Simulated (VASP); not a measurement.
Set up this calculation in VASP 6.6.1, as the native input.

- Task: single point
- Functional: PBE
- Dispersion: D3(BJ)
- Potentials or basis: VASP PAW PBE potentials, release 64 (W_sv, Te)
- Cutoff: 400 eV
- k mesh: 6 × 6 × 1
- Occupations: gaussian, width 0.1 eV
- Spin: no spin polarisation
- Dipole correction: yes
- Further INCAR settings: ALGO = Normal; EDIFF = 1e-06; NBANDS = 20; NELMDL = -8

The structure of Te2W lies in POSCAR:

```
Te2W
1.0
    3.5098377619      0.0000000000      0.0000000000
   -1.7549188810      3.0396086650      0.0000000000
    0.0000000000      0.0000000000     32.0000000000
W Te
1 2
Direct
    0.0000000000      0.0000000000      0.5000000000
    0.3333333333      0.6666666667      0.5570032069
    0.3333333333      0.6666666667      0.4429967931
```

The input as run:

INCAR

```
PREC = Accurate
ENCUT = 400
EDIFF = 1E-6
ISMEAR = 0
SIGMA = 0.1
LREAL = False
LASPH = True
NELM = 120
ALGO = Normal
ISIF = 2
LWAVE = False
LCHARG = False
LDIPOL = True
IDIPOL = 3
DIPOL = 0.5 0.5 0.500
GGA = PE
IVDW = 12
NBANDS = 20
GGA_COMPAT = False
NELMDL = -8
```

KPOINTS

```
regular mesh
0
Gamma
  6 6 1
```

Potentials or basis: VASP PAW PBE potentials, release 64 (W_sv, Te).

The run is started by

```bash
$ cat potpaw_PBE.64/W_sv/POTCAR potpaw_PBE.64/Te/POTCAR > POTCAR
$ mpirun -np 1 vasp_std > vasp.out
```

It gave:

```yaml
Largest_force: 0.018 eV/Å
Band_gap_on_the_k_mesh: 1.19 eV
Dispersion_energy_per_atom: -0.389 eV
```

Caveat: spin-orbit coupling is left out, which moves the levels of the heavy elements.

Wall time 66 s on 1 thread of Intel Xeon 8481C (shared host), peak memory 0.33 GiB.
